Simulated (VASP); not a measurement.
# WSe2 in VASP: single point with PBEsol

Aim: the single point of WSe2 with PBEsol.

All numbers are computed with VASP 6.6.1; they aren't measurements. Logs are shortened: lines on timing, memory, paths and dates and some standing lists are left out, and cuts for length are marked.

## (1) The cell of the first run

The cell holds a slab with vacuum, 3 atoms: a = 3.237 Å, b = 3.237 Å, c = 25.160 Å, α = 90.00°, β = 90.00°, γ = 120.00°.

## (2) Single point, PBEsol

INCAR reads:

```
  ALGO = Normal
  DIPOL = 0.5 0.5 0.373
  EDIFF = 1E-6
  ENCUT = 400
  GGA = PS
  GGA_COMPAT = False
  IDIPOL = 3
  ISIF = 2
  ISMEAR = 0
  LASPH = True
  LCHARG = True
  LDIPOL = True
  LELF = True
  LREAL = False
  LVACPOTAV = True
  LVHAR = True
  LWAVE = False
  NBANDS = 20
  NELM = 120
  NELMDL = -8
  PREC = Accurate
  SIGMA = 0.04
```

KPOINTS reads:

```
k-points
0
Gamma
  12 12 1
```

POSCAR reads:

```
WSe2
1.0
    3.2365696308      0.0000000000      0.0000000000
   -1.6182848154      2.8029515214      0.0000000000
    0.0000000000      0.0000000000     25.1600000000
Se W
2 1
Direct
    0.6666666667      0.3333333333      0.3061589225
    0.6666666667      0.3333333333      0.4402168074
    0.3333333333      0.6666666667      0.3731475647
```

Potentials or basis: VASP PAW PBE potentials, release 64 (Se, W_sv).

Command:

```console
> cat potpaw_PBE.64/Se/POTCAR potpaw_PBE.64/W_sv/POTCAR > POTCAR
> mpirun -np 1 vasp_std > vasp.out
```

OUTCAR:

```text
EDIFF = 1E-6
   ENCUT = 400
   GGA = PS
   ISIF = 2
   ISMEAR = 0
   LASPH = True
   LREAL = False
   NELM = 120
   NELMDL = -8
   PREC = Accurate

 ion  position               nearest neighbor table
   1  0.667  0.333  0.306-   3 2.52   3 2.52   3 2.52
   2  0.667  0.333  0.440-   3 2.52   3 2.52   3 2.52
   3  0.333  0.667  0.373-   1 2.52   1 2.52   1 2.52   2 2.52   2 2.52   2 2.52

  LATTYP: Found a hexagonal cell.
 ALAT       =     3.2365696308
 C/A-ratio  =     7.7736625100

  Lattice vectors:

 A1 = (   3.2365696308,   0.0000000000,   0.0000000000)
 A2 = (  -1.6182848154,   2.8029515214,   0.0000000000)
 A3 = (   0.0000000000,   0.0000000000,  25.1600000000)

Analysis of symmetry for initial positions (statically):
=====================================================================
 Subroutine PRICEL returns:
 Original cell was already a primitive cell.

 Routine SETGRP: Setting up the symmetry group for a
 hexagonal supercell.

 Subroutine GETGRP returns: Found  6 space group operations
 (whereof  6 operations were pure point group operations)
 out of a pool of 24 trial point group operations.

The static configuration has the point symmetry C_3v.

Analysis of symmetry for dynamics (positions and initial velocities):
=====================================================================
 Subroutine PRICEL returns:
 Original cell was already a primitive cell.

 Routine SETGRP: Setting up the symmetry group for a
 hexagonal supercell.

 Subroutine GETGRP returns: Found  6 space group operations
 (whereof  6 operations were pure point group operations)
 out of a pool of 24 trial point group operations.

The dynamic configuration has the point symmetry C_3v.

 Subroutine INISYM returns: Found  6 space group operations
 (whereof  6 operations are pure point group operations),
 and found     1 'primitive' translations

----------------------------------------------------------------------------------------

                                     Primitive cell

  volume of cell :     228.2502

  direct lattice vectors                    reciprocal lattice vectors
     3.236569631  0.000000000  0.000000000     0.308969098  0.178383392  0.000000000
    -1.618284815  2.802951521  0.000000000     0.000000000  0.356766784  0.000000000
     0.000000000  0.000000000 25.160000000     0.000000000  0.000000000  0.039745628

  length of vectors
     3.236569631  3.236569631 25.160000000     0.356766784  0.356766784  0.039745628

  position of ions in fractional coordinates (direct lattice)
     0.666666667  0.333333333  0.306158923
     0.666666667  0.333333333  0.440216807
     0.333333333  0.666666667  0.373147565

  ion indices of the primitive-cell ions
   primitive index   ion index
                 1           1
                 2           2
                 3           3

----------------------------------------------------------------------------------------

 KPOINTS: k-points

Automatic generation of k-mesh.
 Grid dimensions read from file:
 generate k-points for:   12   12    1

 Generating k-lattice:

  Cartesian coordinates                     Fractional coordinates (reciprocal lattice)
     0.025747425  0.014865283  0.000000000     0.083333333  0.000000000  0.000000000
     0.000000000  0.029730565  0.000000000     0.000000000  0.083333333  0.000000000
     0.000000000  0.000000000  0.039745628     0.000000000  0.000000000  1.000000000

  Length of vectors
     0.029730565  0.029730565  0.039745628

  Shift w.r.t. Gamma in fractional coordinates (k-lattice)
     0.000000000  0.000000000  0.000000000

 Subroutine IBZKPT returns following result:
 ===========================================

 Found     19 irreducible k-points:

 Following reciprocal coordinates:
            Coordinates               Weight
  0.000000  0.000000  0.000000      1.000000
  0.083333  0.000000  0.000000      6.000000
  0.166667  0.000000  0.000000      6.000000
  0.250000  0.000000  0.000000      6.000000
  0.333333  0.000000  0.000000      6.000000
  0.416667  0.000000  0.000000      6.000000
[... 11 lines left out ...]
  0.333333  0.250000  0.000000     12.000000
  0.333333  0.333333  0.000000      2.000000
   k-points           NKPTS =     19   k-points in BZ     NKDIM =     19   number of bands    NBANDS=     20
   number of dos      NEDOS =    301   number of ions     NIONS =      3
   total plane-waves  NPLWV =  96768
   dimension x,y,z NGX =    24 NGY =   24 NGZ =  168
   dimension x,y,z NGXF=    48 NGYF=   48 NGZF=  336
   ions per type =               2   1
   NGX,Y,Z   is equivalent  to a cutoff of  12.33, 12.33, 11.10 a.u.
   NGXF,Y,Z  is equivalent  to a cutoff of  24.66, 24.66, 22.20 a.u.
 SYSTEM =  unknown system
   PREC   = accura    normal or accurate (medium, high low for compatibility)
   ISTART =      0    job   : 0-new  1-cont  2-samecut
   ICHARG =      2    charge: 1-file 2-atom 10-const
   ISPIN  =      1    spin polarized calculation?
   LNONCOLLINEAR =      F non collinear calculations
   LSORBIT =      F    spin-orbit coupling
   LASPH  =      T    aspherical Exc in radial PAW
   ENCUT  =  400.0 eV  29.40 Ry    5.42 a.u.   5.28  5.28 41.03*2*pi/ulx,y,z
   NELM   =    120;   NELMIN=  2; NELMDL= -8     # of ELM steps
   EDIFF  = 0.1E-05   stopping-criterion for ELM
   LREAL  =      F    real-space projection
   EDIFFG = 0.1E-04   stopping-criterion for IOM
   NSW    =      0    number of steps for IOM
   IBRION =     -1    ionic relax: 0-MD 1-quasi-New 2-CG
   NFREE  =      0    steps in history (QN), initial steepest desc. (CG)
   ISIF   =      2    stress and relaxation
   ISYM   =      2    0-nonsym 1-usesym 2-fastsym
   POTIM  = 0.5000    time-step for ionic-motion
   TEBEG  =    0.0;   TEEND  =   0.0 temperature during run
   PSTRESS=    0.0 pullay stress
   NELECT =      26.0000    total number of electrons
   NUPDOWN=      -1.0000    fix difference up-down
   EMIN   =  10.00;   EMAX   =-10.00  energy-range for DOS
   EFERMI =   0.00;   METHOD = LEGACY
   ISMEAR =     0;   SIGMA  =   0.04  broadening in eV -4-tet -1-fermi 0-gaus
   EFERMI_NEDOS =   21; number of points for ismear=-14 and -15
   IALGO  =     38    algorithm
   IMIX   =      4    mixing-type and parameters
     AMIX     =   0.40;   BMIX     =  1.00
     AMIX_MAG =   1.60;   BMIX_MAG =  1.00
  volume/ion in A,a.u.               =      76.08       513.44
  Fermi-wavevector in a.u.,A,eV,Ry     =   0.793589  1.499665  8.568721  0.629783
  Thomas-Fermi vector in A             =   1.899554
   LORBIT       =      0    0 simple, 1 ext, 2 COOP (PROOUT), +10 PAW based schemes
   GGA     = PS    functional components
   LHFCALC =     F    Hartree Fock is set to
   AEXX    =    0.0000 exact exchange contribution
   IVDW    =     0    specifies the selected vdW correction
   LEPSILON=     F    determine dielectric tensor
   LRPA    =     F    only Hartree local field effects (RPA)
 non-spin polarized calculation
 Gauss-broadening in eV      SIGMA  =   0.04
  energy-cutoff  :      400.00
  volume of cell :      228.25
 maximum number of plane-waves:      4176
 NGX is ok and might be reduce to    24
   NGX = 11   NGY = 11   NGZ = 83

 dipolmoment           0.000000      0.000000      0.000063 electrons x Angstroem

 number of electron      26.0000006 magnetization

 dipolmoment           0.000000      0.000000     -0.000092 electrons x Angstroem

 Free energy of the ion-electron system (eV)
  ---------------------------------------------------
  ext. energy  EPLUGINS =         0.00000000
  ---------------------------------------------------
  free energy    TOTEN  =       -23.22305950 eV

  energy without entropy =      -23.22305950  energy(sigma->0) =      -23.22305950

 E-fermi :  -1.9944     XC(G=0):  -3.2625

 val. band max:       -2.1885061778   @ k =   0.3333   0.3333   0.0000
 cond. band min:      -0.5613989837   @ k =   0.1667   0.1667   0.0000
 fundamental gap:      1.6271071941
 Fermi energy:        -1.9944303976

 k-point     1 :       0.0000    0.0000    0.0000
  band No.  band energies     occupation
      1     -76.0984      2.00000
      2     -40.3884      2.00000
      3     -40.2008      2.00000
      4     -40.2008      2.00000
      5     -17.1894      2.00000
      6     -15.9054      2.00000
[... 12 lines left out ...]
     19       2.6055      0.00000
     20       2.9880      0.00000

 k-point     2 :       0.0833    0.0000    0.0000
  band No.  band energies     occupation
      1     -76.0975      2.00000
      2     -40.3847      2.00000
      3     -40.2199      2.00000
      4     -40.2053      2.00000
      5     -17.0767      2.00000
      6     -15.8473      2.00000
[... 12 lines left out ...]
     19       2.7495      0.00000
     20       3.1787      0.00000

 k-point     3 :       0.1667    0.0000    0.0000
  band No.  band energies     occupation
      1     -76.0951      2.00000
      2     -40.3748      2.00000
      3     -40.2716      2.00000
      4     -40.2174      2.00000
      5     -16.7527      2.00000
      6     -15.6806      2.00000
[... 12 lines left out ...]
     19       3.1565      0.00000
     20       3.6017      0.00000

 k-point     4 :       0.2500    0.0000    0.0000
  band No.  band energies     occupation
      1     -76.0917      2.00000
      2     -40.3611      2.00000
      3     -40.3414      2.00000
      4     -40.2338      2.00000
      5     -16.2625      2.00000
      6     -15.4307      2.00000
[... 314 lines left out ...]
 k-point    18 :       0.3333    0.2500    0.0000
  band No.  band energies     occupation
      1     -76.0839      2.00000
      2     -40.4306      2.00000
      3     -40.3472      2.00000
      4     -40.3288      2.00000
      5     -14.7553      2.00000
      6     -14.6721      2.00000
[... 12 lines left out ...]
     19       5.0384      0.00000
     20       6.2924      0.00000

 k-point    19 :       0.3333    0.3333    0.0000
  band No.  band energies     occupation
      1     -76.0835      2.00000
      2     -40.4085      2.00000
      3     -40.3810      2.00000
      4     -40.3269      2.00000
      5     -14.6542      2.00000
      6     -14.6168      2.00000
[... 12 lines left out ...]
     19       4.4477      0.00000
     20       6.5224      0.00000

------------------------ aborting loop because EDIFF is reached ----------------------------------------

  FORCE on cell =-STRESS in cart. coord.  units (eV):
  Direction    XX          YY          ZZ          XY          YZ          ZX
  --------------------------------------------------------------------------------------
  -------------------------------------------------------------------------------------
  Total        1.0387076      1.0387076      0.1423266      0.0000000     -0.0000000      0.0000000
  in kB        7.2910945      7.2910945      0.9990458      0.0000000     -0.0000000      0.0000000
  external PRESSURE =       5.1937449 kB  Pullay stress =       0.0000000 kB

 VOLUME and BASIS-vectors are now :
 -----------------------------------------------------------------------------
  energy-cutoff  :      400.00
  volume of cell :      228.25
      direct lattice vectors                 reciprocal lattice vectors
     3.236569631  0.000000000  0.000000000     0.308969098  0.178383392  0.000000000
    -1.618284815  2.802951521  0.000000000     0.000000000  0.356766784  0.000000000
     0.000000000  0.000000000 25.160000000     0.000000000  0.000000000  0.039745628

 POSITION                                       TOTAL-FORCE (eV/Angst)
 -----------------------------------------------------------------------------------
      1.61828      0.93432      7.70296        -0.000000      0.000000     -0.066423
      1.61828      0.93432     11.07585        -0.000000      0.000000      0.035150
     -0.00000      1.86863      9.38839         0.000000     -0.000000      0.031273
 -----------------------------------------------------------------------------------
    total drift:                                0.000000     -0.000000      0.000316

  FREE ENERGIE OF THE ION-ELECTRON SYSTEM (eV)
  ---------------------------------------------------
  free  energy   TOTEN  =       -23.2230594950 eV

  energy  without entropy=      -23.2230594950  energy(sigma->0) =      -23.22305950

 vacuum level on the upper side and lower side of the slab         2.911         2.912
```

Wall time 2.1 min (1 thread of Intel Xeon Platinum 8559C (Emerald Rapids), shared host); peak memory 0.31 GiB.

Results:

```
Free energy            : -23.2231 eV
Largest force          : 0.066 eV/Å
Band gap on the k mesh : 1.63 eV (least direct gap 1.84 eV)
```

Forces on the atoms (eV/Å):
```
Se   0.000  0.000 -0.066
Se   0.000  0.000  0.035
W    0.000  0.000  0.031
```

Levels at points of the mesh, in eV from the valence-band top:
```csv
k point,band 9,band 10,band 11,band 12,band 13,band 14,band 15,band 16,band 17,band 18
"(0.00, 0.00, 0.00)",-2.26,-2.26,-1.08,-1.08,-0.55,3.16,3.16,3.32,3.32,4.43
"(0.50, 0.00, 0.00)",-4.29,-2.97,-2.29,-1.06,-0.75,2.67,2.91,3.77,4.56,4.57
```

Caveat: the PAW data sets were made with another functional, which shifts forces and pressure a little; spin-orbit coupling is left out, which moves the levels of the heavy elements.
